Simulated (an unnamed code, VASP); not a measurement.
# One calculation of HgTe, two programs

```
CELL_PARAMETERS angstrom
-0.69858 2.91476 2.91476
2.91476 -0.69858 2.91476
2.91476 2.91476 -0.69858
ATOMIC_POSITIONS crystal
Hg 0.00000 0.00000 0.00000
Te 0.75000 0.75000 0.75000
```

Alike in both runs: task single point; functional PBEsol; k mesh 14 × 14 × 14; occupations gaussian, width 0.15 eV; no spin polarisation.

|  | VASP | unnamed code |
| --- | --- | --- |
| version | VASP 6.6.1 | unnamed code |
| potentials or method | VASP PAW PBE potentials, release 64 (Hg, Te), cutoff 520 eV | scalar-relativistic, plane waves, PAW |
| valence electrons in the cell | 18 | 36 |

VASP gave:

| Item | Value |
| --- | --- |
| gap on the k mesh at the Fermi level (eV) | none |
| pressure (GPa) | 16.0 |
| traceless stress, the component that is largest in VASP (GPa) | 18.69 |
| rms of the force components (eV/Å) | 5.137 |

What did the unnamed code give for the same quantities?

gap on the k mesh at the Fermi level (eV): none; pressure (GPa): 15.6; traceless stress, the component that is largest in VASP (GPa): 18.31; rms of the force components (eV/Å): 5.020.

VASP's potentials were made for PBE, not for PBEsol. Atom by atom the forces differ by 0.117 eV/Å (rms over components). A gap of «none» marks a metal or a gap that the smearing closes. With one functional, cell and mesh, what is left measures potentials, basis and numerics. VASP's potentials hold 18 valence electrons a cell and the unnamed code's 36, so a difference there can come from the potentials and not from the codes.

Spin-orbit coupling is off throughout.

Time and hardware:

|  | VASP | unnamed code |
| --- | --- | --- |
| wall time | not given | 29 s |
| run on | 1 core | 1 thread |
| processor | Intel Xeon Platinum 8488C (Sapphire Rapids) | Intel Xeon at 2.7 GHz |
| launch command | `mpirun -np 1 vasp_std > vasp.out` | `dft run input.yaml --threads 1 --pin off --max-ram 2560MiB --backend cpu --events-out ev --progress --plain --runs-dir out` |

Each time is that of a single run on a shared host, so it is rough. A time includes anything else that the run computed. The unnamed code was a development build.
